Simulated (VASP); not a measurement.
LiCl, 2 atoms in the cell. It takes space group Fm-3m (No. 225, cubic). The conventional cell has a = 5.112 Å, b = 5.112 Å, c = 5.112 Å, α = 90.00°, β = 90.00°, γ = 90.00°. Li (site symmetry m-3m) has 6 Cl at 2.56 Å within 3.4 Å. Cl (site symmetry m-3m) has 6 Li at 2.56 Å within 3.4 Å. 

* Program: VASP 6.6.1
* Task: single point
* Functional: PBE
* Potentials or basis: VASP PAW PBE potentials, release 64 (Li_sv, Cl)
* Cutoff: 750 eV
* k mesh: 10 × 10 × 10
* Occupations: gaussian, width 0.01 eV
* Spin: no spin polarisation
* Dipole correction: no
* Further INCAR settings: ALGO = Normal; EDIFF = 1e-06; NBANDS = 12

Potentials or basis: VASP PAW PBE potentials, release 64 (Li_sv, Cl).

The run is started by

```bash
$ cat potpaw_PBE.64/Li_sv/POTCAR potpaw_PBE.64/Cl/POTCAR > POTCAR
$ mpirun -np 1 vasp_std > vasp.out
```

Hardware: 1 thread of Intel(R) Xeon(R) Platinum 8375C CPU @ 2.90GHz (Ice Lake), with other jobs on the host.

Problem. How long does it take, and how much memory?

Solution. Wall time 15 s on 1 thread of Intel(R) Xeon(R) Platinum 8375C CPU @ 2.90GHz (Ice Lake), on a shared host, peak memory 0.18 GiB. Counts: scf iterations 12, k points 47.
